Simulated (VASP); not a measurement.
Write the native input for VASP 6.6.1 that does the following.

- Task: relaxation of cell and atoms
- Functional: PBE
- Potentials or basis: VASP PAW PBE potentials, release 64 (Sc_sv, As)
- Cutoff: 500 eV
- k mesh: 12 × 12 × 12
- Occupations: gaussian, width 0.1 eV
- Spin: no spin polarisation
- Dipole correction: no
- Further INCAR settings: ALGO = Normal; EDIFF = 1e-07; IBRION = 2; EDIFFG = -0.01; NSW = 100; ISIF = 3

The structure of ScAs4 lies in POSCAR:

```
ScAs4
1.0
   -3.6992780674      3.6992780674      1.8303566342
    3.6992780674     -3.6992780674      1.8303566342
    3.6992780674      3.6992780674     -1.8303566342
Sc As
1 4
Direct
    0.0000000000      0.0000000000      0.0000000000
    0.3551908958      0.1985172517      0.5537081476
    0.6448091042      0.8014827483      0.4462918524
    0.8014827483      0.3551908958      0.1566736441
    0.1985172517      0.6448091042      0.8433263559
```

The cell was generated, and may not be a known phase.

One way to write it, as run:

INCAR

```
SYSTEM = ScAs4
  ALGO = Normal
  EDIFF = 1E-7
  EDIFFG = -0.01
  ENCUT = 500
  GGA = PE
  GGA_COMPAT = .FALSE.
  IBRION = 2
  ISIF = 3
  ISMEAR = 0
  LASPH = .TRUE.
  LCHARG = .FALSE.
  LREAL = .FALSE.
  LWAVE = .FALSE.
  NELM = 120
  NELMIN = 4
  NSW = 100
  PREC = Accurate
  SIGMA = 0.1
```

KPOINTS

```
k-points
0
G
  12 12 12
  0 0 0
```

Potentials or basis: VASP PAW PBE potentials, release 64 (Sc_sv, As).

The run is started by

```sh
$ cat potpaw_PBE.64/Sc_sv/POTCAR potpaw_PBE.64/As/POTCAR > POTCAR
$ mpirun -np 1 vasp_std > vasp.out
```

It gave:

```yaml
Relaxed_volume: 20.07 Å³/atom
Relaxed_cell: a = 5.551 Å, b = 5.551 Å, c = 5.551 Å, α = 96.21°, β = 96.21°, γ = 141.59°
Space_group_after_relaxing_to_0.1_Å: I4/m (No. 87)
Energy_gained_by_relaxing: 0.4 meV/atom
Ionic_steps: 5
Pressure_after_relaxing: 0.0 GPa
Largest_force_after_relaxing: 0.004 eV/Å
Band_gap_on_the_k_mesh: zero (an odd number of electrons rules out a gap without spin polarisation)
```

Caveat: an odd number of electrons without spin polarisation forces a metal; a magnetic or distorted state may lie lower.

It took 30 min on 1 thread of Oxide Virtual Turin-like Processor, with other jobs on the host, peak memory 0.54 GiB.
